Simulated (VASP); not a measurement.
BN, 4 atoms in the cell. The cell holds a slab with vacuum, 4 atoms: a = 2.508 Å, b = 2.508 Å, c = 17.500 Å, α = 90.00°, β = 90.00°, γ = 120.00°. 

```yaml
Program: VASP 6.6.1
Task: single point
Functional: PBE
Dispersion: D3(BJ)
Potentials_or_basis: VASP PAW PBE potentials, release 64 (B, N)
Cutoff: 520 eV
k_mesh: 12 × 12 × 1
Occupations: tetrahedron
Spin: no spin polarisation
Dipole_correction: yes
Further_INCAR_settings: ALGO = Normal; EDIFF = 1e-06; NBANDS = 16; NELMDL = -8
```

Potentials or basis: VASP PAW PBE potentials, release 64 (B, N).

Run with:

```bash
$ cat potpaw_PBE.64/B/POTCAR potpaw_PBE.64/N/POTCAR > POTCAR
$ mpirun -np 1 vasp_std > vasp.out
```

Hardware: 1 thread of Intel Xeon 8259CL (shared host).

Question: Estimate the wall time of this run.

Answer: It took 95 s on 1 thread of Intel Xeon 8259CL, on a shared host, peak memory 0.25 GiB. Counts: scf iterations 23, k points 43.
